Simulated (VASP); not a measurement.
Runs of VASP 6.6.1 on Sn3Te. The structure is that of space group Pm-3m (No. 221), or close to it. The cells are those of the table. 

```csv
task,level,cell,k mesh,cutoff (eV),gap on the mesh (eV),pressure (GPa)
single point,r2SCAN+D3(BJ),"a = 4.866 Å, 4 atoms",4 × 4 × 4,550,none,-2.0
single point,PBE,"a = 4.866 Å, 4 atoms",2 × 2 × 2,500,none,-1.1
relaxation of volume and atoms at fixed shape,PBE,"relaxed from a = 4.866 Å, 4 atoms",4 × 4 × 4,500,none,-0.1
single point,PBE,"a = 4.863 Å, 4 atoms",4 × 4 × 4,500,none,(a)
```

Alike in all rows: potentials or basis VASP PAW PBE potentials, release 64 (Sn_d, Te); no spin polarisation; smearing gaussian 0.1 eV.

**Question.** Estimate the missing entries.

**Answer.** (a) 0.0.

Caveats: some runs use coarse meshes; spin-orbit coupling is left out, which moves the levels of the heavy elements; the PAW data sets were made with another functional, which shifts forces and pressure a little (at least some runs); the relaxation stopped at its first step, so nothing moved (at least some runs).

A k mesh can miss the band edges, and the runs leave out spin-orbit coupling on Sn, Te.

A gap of «none» marks levels without a gap at the run's occupations.

Wall times with 4 atoms in the input: PBE single point (2 runs), 14 to 24 s each; PBE cell relaxation, 34 s; r2SCAN+D3(BJ) single point, 3.9 min. They ran on one MPI rank of Intel Xeon (Emerald Rapids) or Intel Xeon 8481C. Launch command: `mpirun -np 1 vasp_std > vasp.out`. This isn't a like-for-like benchmark. The hosts were shared with other jobs.
